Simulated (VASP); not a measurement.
# Cs3As2Au2 (P-4m2) in VASP: single point with PBE

Aim: the single point of Cs3As2Au2 with PBE.

Everything below comes from runs of VASP 6.6.1. Logs are shortened: lines on timing, memory, paths and dates and some standing lists are left out, and cuts for length are marked.

**1. The cell of the first run**

Symmetry: P-4m2, No. 115, tetragonal system. The conventional cell has a = 4.598 Å, b = 4.598 Å, c = 18.310 Å, α = 90.00°, β = 90.00°, γ = 90.00°. Cs (site symmetry 2mm) has 2 Au at 3.53 Å and 4 As at 3.70 Å and 4 Cs at 4.60 Å within 4.6 Å. As (site symmetry 2mm) has 2 Au at 2.47 Å within 3.3 Å. Au (site symmetry 2mm) has 2 As at 2.47 Å and 1 Au at 2.76 Å within 3.3 Å.

The cell was generated, and may not be a known phase.

**2. Single point, PBE**

INCAR

```
ALGO = Fast
EDIFF = 1E-6
ENCUT = 520
GGA = PE
ISIF = 2
ISMEAR = 0
LASPH = T
LCHARG = F
LREAL = F
LWAVE = F
NBANDS = 38
NELM = 80
PREC = Accurate
SIGMA = 0.1
```

KPOINTS

```
k-points
0
Gamma
  8 8 4
```

POSCAR

```
Cs3As2Au2
1.0
    4.5984909256      0.0000000000      0.0000000000
    0.0000000000      4.5984909256      0.0000000000
    0.0000000000      0.0000000000     18.3099732792
Cs As Au
3 2 2
Direct
    0.0000000000      0.5000000000      0.2220172698
    0.5000000000      0.0000000000      0.7779827302
    0.0000000000      0.0000000000      0.5000000000
    0.0000000000      0.5000000000      0.8746670231
    0.5000000000      0.0000000000      0.1253329769
    0.0000000000      0.0000000000      0.9246091592
    0.0000000000      0.0000000000      0.0753908408
```

Potentials or basis: VASP PAW PBE potentials, release 64 (Cs_sv, As, Au).

Run with:

```sh
cat potpaw_PBE.64/Cs_sv/POTCAR potpaw_PBE.64/As/POTCAR potpaw_PBE.64/Au/POTCAR > POTCAR
mpirun -np 1 vasp_std > vasp.out
```

OUTCAR:

```text
EDIFF = 1E-6
   ENCUT = 520
   GGA = PE
   ISIF = 2
   ISMEAR = 0
   LASPH = T
   LREAL = F
   NELM = 80
   PREC = Accurate

 ion  position               nearest neighbor table
   1  0.000  0.500  0.222-
   2  0.500  0.000  0.778-
   3  0.000  0.000  0.500-
   4  0.000  0.500  0.875-   6 2.47   6 2.47
   5  0.500  0.000  0.125-   7 2.47   7 2.47
   6  0.000  0.000  0.925-   4 2.47   4 2.47   7 2.76
   7  0.000  0.000  0.075-   5 2.47   5 2.47   6 2.76

  LATTYP: Found a simple tetragonal cell.
 ALAT       =     4.5984909256
 C/A-ratio  =     3.9817352204

  Lattice vectors:

 A1 = (   4.5984909256,   0.0000000000,   0.0000000000)
 A2 = (   0.0000000000,   4.5984909256,   0.0000000000)
 A3 = (   0.0000000000,   0.0000000000,  18.3099732792)

Analysis of symmetry for initial positions (statically):
=====================================================================
 Subroutine PRICEL returns:
 Original cell was already a primitive cell.

 Routine SETGRP: Setting up the symmetry group for a
 simple tetragonal supercell.

 Subroutine GETGRP returns: Found  8 space group operations
 (whereof  8 operations were pure point group operations)
 out of a pool of 16 trial point group operations.

The static configuration has the point symmetry D_2d.

Analysis of symmetry for dynamics (positions and initial velocities):
=====================================================================
 Subroutine PRICEL returns:
 Original cell was already a primitive cell.

 Routine SETGRP: Setting up the symmetry group for a
 simple tetragonal supercell.

 Subroutine GETGRP returns: Found  8 space group operations
 (whereof  8 operations were pure point group operations)
 out of a pool of 16 trial point group operations.

The dynamic configuration has the point symmetry D_2d.

 Subroutine INISYM returns: Found  8 space group operations
 (whereof  8 operations are pure point group operations),
 and found     1 'primitive' translations

----------------------------------------------------------------------------------------

                                     Primitive cell

  volume of cell :     387.1849

  direct lattice vectors                    reciprocal lattice vectors
     4.598490926  0.000000000  0.000000000     0.217462645  0.000000000  0.000000000
     0.000000000  4.598490926  0.000000000     0.000000000  0.217462645  0.000000000
     0.000000000  0.000000000 18.309973279     0.000000000  0.000000000  0.054615044

  length of vectors
     4.598490926  4.598490926 18.309973279     0.217462645  0.217462645  0.054615044

  position of ions in fractional coordinates (direct lattice)
     0.000000000  0.500000000  0.222017270
     0.500000000  0.000000000  0.777982730
     0.000000000  0.000000000  0.500000000
     0.000000000  0.500000000  0.874667023
     0.500000000  0.000000000  0.125332977
     0.000000000  0.000000000  0.924609159
     0.000000000  0.000000000  0.075390841

  ion indices of the primitive-cell ions
   primitive index   ion index
                 1           1
                 2           2
                 3           3
                 4           4
                 5           5
                 6           6
                 7           7

----------------------------------------------------------------------------------------

 KPOINTS: k-points

Automatic generation of k-mesh.
 Grid dimensions read from file:
 generate k-points for:    8    8    4

 Generating k-lattice:

  Cartesian coordinates                     Fractional coordinates (reciprocal lattice)
     0.027182831  0.000000000  0.000000000     0.125000000  0.000000000  0.000000000
     0.000000000  0.027182831  0.000000000     0.000000000  0.125000000  0.000000000
     0.000000000  0.000000000  0.013653761     0.000000000  0.000000000  0.250000000

  Length of vectors
     0.027182831  0.027182831  0.013653761

  Shift w.r.t. Gamma in fractional coordinates (k-lattice)
     0.000000000  0.000000000  0.000000000

 Subroutine IBZKPT returns following result:
 ===========================================

 Found     45 irreducible k-points:

 Following reciprocal coordinates:
            Coordinates               Weight
  0.000000  0.000000  0.000000      1.000000
  0.125000  0.000000  0.000000      4.000000
  0.250000  0.000000  0.000000      4.000000
  0.375000  0.000000  0.000000      4.000000
  0.500000  0.000000  0.000000      2.000000
  0.125000  0.125000  0.000000      4.000000
[... 16 lines left out ...]
  0.375000  0.125000  0.250000     16.000000
  0.500000  0.125000  0.250000      8.000000
 [... further k-points ...]
   k-points           NKPTS =     45   k-points in BZ     NKDIM =     45   number of bands    NBANDS=     38
   number of dos      NEDOS =    301   number of ions     NIONS =      7
   total plane-waves  NPLWV = 181440
   dimension x,y,z NGX =    36 NGY =   36 NGZ =  140
   dimension x,y,z NGXF=    72 NGYF=   72 NGZF=  280
   ions per type =               3   2   2
   NGX,Y,Z   is equivalent  to a cutoff of  13.01, 13.01, 12.71 a.u.
   NGXF,Y,Z  is equivalent  to a cutoff of  26.03, 26.03, 25.42 a.u.
 SYSTEM =  unknown system
   PREC   = accura    normal or accurate (medium, high low for compatibility)
   ISTART =      0    job   : 0-new  1-cont  2-samecut
   ICHARG =      2    charge: 1-file 2-atom 10-const
   ISPIN  =      1    spin polarized calculation?
   LNONCOLLINEAR =      F non collinear calculations
   LSORBIT =      F    spin-orbit coupling
   LASPH  =      T    aspherical Exc in radial PAW
   ENCUT  =  520.0 eV  38.22 Ry    6.18 a.u.   8.55  8.55 34.04*2*pi/ulx,y,z
   NELM   =     80;   NELMIN=  2; NELMDL= -5     # of ELM steps
   EDIFF  = 0.1E-05   stopping-criterion for ELM
   LREAL  =      F    real-space projection
   EDIFFG = 0.1E-04   stopping-criterion for IOM
   NSW    =      0    number of steps for IOM
   IBRION =     -1    ionic relax: 0-MD 1-quasi-New 2-CG
   NFREE  =      0    steps in history (QN), initial steepest desc. (CG)
   ISIF   =      2    stress and relaxation
   ISYM   =      2    0-nonsym 1-usesym 2-fastsym
   POTIM  = 0.5000    time-step for ionic-motion
   TEBEG  =    0.0;   TEEND  =   0.0 temperature during run
   PSTRESS=    0.0 pullay stress
   NELECT =      59.0000    total number of electrons
   NUPDOWN=      -1.0000    fix difference up-down
   EMIN   =  10.00;   EMAX   =-10.00  energy-range for DOS
   EFERMI =   0.00;   METHOD = LEGACY
   ISMEAR =     0;   SIGMA  =   0.10  broadening in eV -4-tet -1-fermi 0-gaus
   EFERMI_NEDOS =   21; number of points for ismear=-14 and -15
   IALGO  =     68    algorithm
   IMIX   =      4    mixing-type and parameters
     AMIX     =   0.40;   BMIX     =  1.00
     AMIX_MAG =   1.60;   BMIX_MAG =  1.00
  volume/ion in A,a.u.               =      55.31       373.26
  Fermi-wavevector in a.u.,A,eV,Ry     =   0.874419  1.652412 10.403121  0.764608
  Thomas-Fermi vector in A             =   1.993947
   LORBIT       =      0    0 simple, 1 ext, 2 COOP (PROOUT), +10 PAW based schemes
   GGA     = PE    functional components
   LHFCALC =     F    Hartree Fock is set to
   AEXX    =    0.0000 exact exchange contribution
   IVDW    =     0    specifies the selected vdW correction
   LEPSILON=     F    determine dielectric tensor
   LRPA    =     F    only Hartree local field effects (RPA)
 non-spin polarized calculation
 RMM-DIIS sequential band-by-band and
 Gauss-broadening in eV      SIGMA  =   0.10
  energy-cutoff  :      520.00
  volume of cell :      387.18
 maximum number of plane-waves:     10469
 NGX is ok and might be reduce to    36

 number of electron      59.0000002 magnetization

 Free energy of the ion-electron system (eV)
  ---------------------------------------------------
  ext. energy  EPLUGINS =         0.00000000
  ---------------------------------------------------
  free energy    TOTEN  =       -17.96723353 eV

  energy without entropy =      -17.94138001  energy(sigma->0) =      -17.95430677

 E-fermi :   1.1003     XC(G=0):  -6.7000

 val. band max:        1.0729577078   @ k =   0.3750   0.1250   0.5000
 cond. band min:       1.1384141202   @ k =   0.5000   0.3750   0.0000
 fundamental gap:      0.0654564124
 Fermi energy:         1.1002872525

 k-point     1 :       0.0000    0.0000    0.0000
  band No.  band energies     occupation
      1     -23.0449      2.00000
      2     -21.2049      2.00000
      3     -21.2049      2.00000
      4      -9.8917      2.00000
      5      -9.6876      2.00000
      6      -9.6876      2.00000
[... 30 lines left out ...]
     37       3.5037      0.00000
     38       4.2497      0.00000

 k-point     2 :       0.1250    0.0000    0.0000
  band No.  band energies     occupation
      1     -23.0421      2.00000
      2     -21.2018      2.00000
      3     -21.2016      2.00000
      4      -9.8855      2.00000
      5      -9.7414      2.00000
      6      -9.6830      2.00000
[... 30 lines left out ...]
     37       3.7353      0.00000
     38       4.3934      0.00000

 k-point     3 :       0.2500    0.0000    0.0000
  band No.  band energies     occupation
      1     -23.0351      2.00000
      2     -21.1941      2.00000
      3     -21.1937      2.00000
      4      -9.8707      2.00000
      5      -9.8670      2.00000
      6      -9.6718      2.00000
[... 30 lines left out ...]
     37       4.1328      0.00000
[... 781 lines left out ...]
 k-point    23 :       0.3750    0.1250    0.2500
  band No.  band energies     occupation
      1     -23.0254      2.00000
      2     -21.1833      2.00000
      3     -21.1827      2.00000
      4      -9.9800      2.00000
      5      -9.8501      2.00000
      6      -9.7117      2.00000
[... 30 lines left out ...]
     37       4.1368      0.00000
     38       4.2948      0.00000

 k-point    24 :       0.5000    0.1250    0.2500
  band No.  band energies     occupation
      1     -23.0225      2.00000
      2     -21.1801      2.00000
      3     -21.1794      2.00000
      4     -10.0278      2.00000
      5      -9.8440      2.00000
      6      -9.7066      2.00000
[... 30 lines left out ...]
     37       4.0293      0.00000
     38       4.2679      0.00000

 [... further k-points ...]

------------------------ aborting loop because EDIFF is reached ----------------------------------------

  FORCE on cell =-STRESS in cart. coord.  units (eV):
  Direction    XX          YY          ZZ          XY          YZ          ZX
  --------------------------------------------------------------------------------------
  -------------------------------------------------------------------------------------
  Total        0.0371569      0.0371569      0.0725292      0.0000000      0.0000000     -0.0000000
  in kB        0.1537558      0.1537558      0.3001271      0.0000000      0.0000000     -0.0000000
  external PRESSURE =       0.2025462 kB  Pullay stress =       0.0000000 kB

 VOLUME and BASIS-vectors are now :
 -----------------------------------------------------------------------------
  energy-cutoff  :      520.00
  volume of cell :      387.18
      direct lattice vectors                 reciprocal lattice vectors
     4.598490926  0.000000000  0.000000000     0.217462645  0.000000000  0.000000000
     0.000000000  4.598490926  0.000000000     0.000000000  0.217462645  0.000000000
     0.000000000  0.000000000 18.309973279     0.000000000  0.000000000  0.054615044

 POSITION                                       TOTAL-FORCE (eV/Angst)
 -----------------------------------------------------------------------------------
      0.00000      2.29925      4.06513        -0.000000     -0.000000      0.011924
      2.29925      0.00000     14.24484         0.000000     -0.000000     -0.011924
      0.00000      0.00000      9.15499         0.000000      0.000000      0.000000
      0.00000      2.29925     16.01513         0.000000     -0.000000      0.001770
      2.29925      0.00000      2.29484         0.000000     -0.000000     -0.001770
      0.00000      0.00000     16.92957         0.000000     -0.000000      0.012195
      0.00000      0.00000      1.38040         0.000000     -0.000000     -0.012195
 -----------------------------------------------------------------------------------
    total drift:                                0.000000     -0.000000      0.000000

  FREE ENERGIE OF THE ION-ELECTRON SYSTEM (eV)
  ---------------------------------------------------
  free  energy   TOTEN  =       -17.9672335260 eV

  energy  without entropy=      -17.9413800057  energy(sigma->0) =      -17.95430677
```

It took 17 min on 1 thread of Intel Xeon 8259CL, shared host; peak memory 0.85 GiB.

What came out:

```
Free energy            : -17.9672 eV
Pressure               : 0.0 GPa
Largest force          : 0.012 eV/Å
Band gap on the k mesh : zero (an odd number of electrons rules out a gap without spin polarisation)
```

Forces in eV/Å, atoms in the order of the input:
```
Cs   0.000  0.000  0.012
Cs   0.000  0.000 -0.012
Cs   0.000  0.000  0.000
As   0.000  0.000  0.002
As   0.000  0.000 -0.002
Au   0.000  0.000  0.012
Au   0.000  0.000 -0.012
```

Caveat: spin-orbit coupling is left out, which moves the levels of the heavy elements.

The gap in the log of VASP goes by the Fermi energy; the results here count the filled bands.